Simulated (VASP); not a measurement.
Wanted: the native input for a VASP 6.6.1 run.

```yaml
Task: single point
Functional: PBE
Potentials_or_basis: VASP PAW PBE potentials, release 64 (Ti_sv, H)
Cutoff: 520 eV
k_mesh: 18 × 18 × 6
Occupations: gaussian, width 0.1 eV
Spin: no spin polarisation
Dipole_correction: no
Further_INCAR_settings: ALGO = Normal; EDIFF = 1e-06; NBANDS = 18
```

The structure of TiH5 lies in POSCAR:

```
TiH5
1.0
    2.7846681932      0.0000000000      0.0000000000
   -1.3923340966      2.4115933964      0.0000000000
    0.0000000000      0.0000000000      7.5536122444
Ti H
1 5
Direct
    0.0000000000      0.0000000000      0.0000000000
    0.6666666667      0.3333333333      0.1515815991
    0.0000000000      0.0000000000      0.4473797749
    0.6666666667      0.3333333333      0.5000000000
    0.0000000000      0.0000000000      0.5526202251
    0.6666666667      0.3333333333      0.8484184009
```

The cell was generated, and may not be a known phase.

One way to write it, as run:

INCAR

```
ALGO = Normal
EDIFF = 1E-6
ENCUT = 520
GGA = PE
ISIF = 2
ISMEAR = 0
LASPH = True
LCHARG = False
LREAL = False
LWAVE = False
NBANDS = 18
NELM = 100
PREC = Accurate
SIGMA = 0.1
```

KPOINTS

```
k-points
0
Gamma
  18 18 6
```

Potentials or basis: VASP PAW PBE potentials, release 64 (Ti_sv, H).

The run is started by

```bash
$ cat potpaw_PBE.64/Ti_sv/POTCAR potpaw_PBE.64/H/POTCAR > POTCAR
$ mpirun -np 1 vasp_std > vasp.out
```

Results of the run:

```
Pressure               : -0.2 GPa
Largest force          : 0.009 eV/Å
Band gap on the k mesh : zero (an odd number of electrons rules out a gap without spin polarisation)
```

Caveat: an odd number of electrons without spin polarisation forces a metal; a magnetic or distorted state may lie lower.

Run time: 68 s on 1 thread of Intel(R) Xeon(R) Platinum 8488C (Sapphire Rapids), with other jobs on the host, peak memory 0.26 GiB.
